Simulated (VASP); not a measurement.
Here is a VASP 6.6.1 calculation.

Contents of INCAR:

```
  ALGO = Normal
  EDIFF = 1E-6
  ENCUT = 600
  GGA = CA
  GGA_COMPAT = False
  ISIF = 2
  ISMEAR = 0
  LASPH = True
  LCHARG = False
  LREAL = False
  LWAVE = False
  NBANDS = 15
  NELM = 120
  PREC = Accurate
  SIGMA = 0.02
```

The input KPOINTS:

```
k-points
0
Gamma
  8 8 8
```

Contents of POSCAR:

```
SrO
1.0
    0.0000000000      2.5323343640      2.5323343640
    2.5323343640      0.0000000000      2.5323343640
    2.5323343640      2.5323343640      0.0000000000
Sr O
1 1
Direct
    0.0000000000      0.0000000000      0.0000000000
    0.5000000000      0.5000000000      0.5000000000
```

Potentials or basis: VASP PAW LDA potentials, release 64 (Sr_sv, O).

Run with:

```bash
$ cat potpaw_LDA.64/Sr_sv/POTCAR potpaw_LDA.64/O/POTCAR > POTCAR
$ mpirun -np 1 vasp_std > vasp.out
```

(1) What does it give for the pressure?

(2) What does it give for the band gap on the k mesh?

## Answers

(1) 0.7 GPa.

(2) 3.06 eV (least direct gap 3.11 eV).

Timing: the LDA single point behind this (2 atoms in its input) needed 40 s (wall time) on one MPI rank of AMD EPYC 7R13. The host was shared, so the time is rough.
